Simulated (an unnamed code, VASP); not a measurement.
Two plane-wave programs on CaSn2

Contents of INCAR:

```
SYSTEM = CaSn2
PREC = Accurate
ENCUT = 520
EDIFF = 1E-7
ISMEAR = 0
SIGMA = 0.1
LREAL = .False.
LASPH = .True.
NELM = 150
ALGO = Fast
ISIF = 2
LWAVE = .False.
LCHARG = .False.
ISPIN = 2
MAGMOM = 0 0 0
LORBIT = 11
GGA = PE
NBANDS = 30
```

The input KPOINTS:

```
regular mesh
0
Gamma
  12 12 12
  0 0 0
```

Contents of POSCAR:

```
CaSn2
1.0
    0.0000000000      3.6480581970      3.6480581970
    3.6480581970      0.0000000000      3.6480581970
    3.6480581970      3.6480581970      0.0000000000
Ca Sn
1 2
Direct
    0.0000000000      0.0000000000      0.0000000000
    0.2500000000      0.2500000000      0.2500000000
    0.7500000000      0.7500000000      0.7500000000
```

Input for the unnamed code:

```yaml
crystal:
  lattice:
    - [0.0, 3.648058197, 3.648058197]
    - [3.648058197, 0.0, 3.648058197]
    - [3.648058197, 3.648058197, 0.0]
  atoms:
    - { symbol: Ca, position: [0.0, 0.0, 0.0] }
    - { symbol: Sn, position: [0.25, 0.25, 0.25] }
    - { symbol: Sn, position: [0.75, 0.75, 0.75] }
basis:
  ecutwfc: 420
kpoints:
  mp_grid: { grid: [12, 12, 12] }
hamiltonian:
  xc: pbe
scf:
  occupations: { method: gaussian, width: 0.05 }
output:
  forces: true
  eigenvalues: true
  stress: true
magnetization:
  spin_polarized: true
```

Alike in both runs: task single point; functional PBE; k mesh 12 × 12 × 12; collinear spin.

|  | VASP | unnamed code |
| --- | --- | --- |
| version | VASP 6.6.1 | unnamed code |
| potentials or method | VASP PAW PBE potentials, release 64 (Ca_sv, Sn_d) | scalar-relativistic, plane waves, PAW |
| plane-wave cutoff (eV) | 520 | 420 |
| occupations | gaussian, width 0.1 eV | gaussian, width 0.05 eV |
| valence electrons in the cell | 38 | 38 |

```csv
,VASP,unnamed code,unnamed code less VASP
gap on the k mesh at the Fermi level (eV),none,none,-
pressure (GPa),0.0,0.0,-0.02
```

A gap of «none» marks a metal or a gap that the smearing closes. The unnamed code's warnings: no starting moments, stability check not made.

Run times:

- unnamed code: 18 s of wall time on 1 thread of an Arm Neoverse V2, started by `dft run input.yaml --threads 1 --pin off --max-ram 2560MiB --backend cpu --events-out ev --progress --plain --runs-dir out`.

Each run was timed once on a host shared with other jobs, which can slow it. A time includes anything else that the run computed. The unnamed code was a development build. These times show the scale of the cost.
